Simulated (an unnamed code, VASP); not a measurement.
Two plane-wave programs on GaP

The input INCAR:

```
SYSTEM = GaP
PREC = Accurate
ENCUT = 400
EDIFF = 1E-6
ISMEAR = 0
SIGMA = 0.05
LREAL = .False.
LASPH = .True.
NELM = 120
ALGO = Normal
ISIF = 2
LWAVE = .False.
LCHARG = .True.
LDIPOL = .True.
IDIPOL = 3
DIPOL = 0.5 0.5 0.367
GGA = PE
IVDW = 12
LELF = .True.
LVHAR = .True.
LVACPOTAV = .True.
NBANDS = 26
GGA_COMPAT = .False.
NELMDL = -8
```

File KPOINTS:

```
Automatic mesh
0
Gamma
  9 9 1
  0 0 0
```

POSCAR

```
GaP
1.0
    3.8810979877      0.0000000000      0.0000000000
   -1.9405489939      3.3611294519      0.0000000000
    0.0000000000      0.0000000000     18.2908083458
Ga P
2 2
Direct
    0.3333333333      0.6666666667      0.2676428554
    1.3333333333     -0.3333333333      0.4877208365
    0.6666666667      0.3333333333      0.2460252119
    1.0000000000      0.0000000000      0.4661031930
```

Input for the unnamed code:

```yaml
crystal:
  lattice:
    - [3.8810979877, 0.0, 0.0]
    - [-1.9405489939, 3.3611294519, 0.0]
    - [0.0, 0.0, 18.2908083458]
  atoms:
    - { symbol: Ga, position: [0.3333333333, 0.6666666667, 0.2676428554] }
    - { symbol: P, position: [0.6666666667, 0.3333333333, 0.2460252119] }
    - { symbol: Ga, position: [1.3333333333, -0.3333333333, 0.4877208365] }
    - { symbol: P, position: [1.0, 0.0, 0.466103193] }
basis:
  ecutwfc: 420
kpoints:
  mp_grid: { grid: [9, 9, 1] }
hamiltonian:
  xc: pbe
  dispersion: d3bj
scf:
  occupations: { method: gaussian, width: 0.05 }
output:
  forces: true
  eigenvalues: true
efield:
  axis: 3
  dipole_correction: true
  ramp_width: 0.04
```

Alike in both runs: task single point; functional PBE; dispersion D3(BJ); k mesh 9 × 9 × 1; occupations gaussian, width 0.05 eV; no spin polarisation.

|  | VASP | unnamed code |
| --- | --- | --- |
| version | VASP 6.6.1 | unnamed code |
| potentials or method | VASP PAW PBE potentials, release 64 (Ga_d, P), cutoff 400 eV | scalar-relativistic, plane waves, PAW |
| valence electrons in the cell | 36 | 36 |

The unnamed code gave:

```
gap on the k mesh at the Fermi level (eV) : 1.05
least direct gap on the mesh (eV)         : 1.13
rms of the force components (eV/Å)        : 0.036
```

Estimate VASP's values.

gap on the k mesh at the Fermi level (eV): 1.06; least direct gap on the mesh (eV): 1.13; rms of the force components (eV/Å): 0.037.

Run times:

- unnamed code: 6.1 s of wall time on 1 thread of an Arm Neoverse V2, started by `dft run input.yaml --threads 1 --pin off --max-ram 3072MiB --backend cpu --events-out ev --progress --plain --runs-dir out`.

Each run was timed once on a host shared with other jobs, which can slow it. A run may also have computed things that aren't shown. The unnamed code was a development build. These times show the scale of the cost.
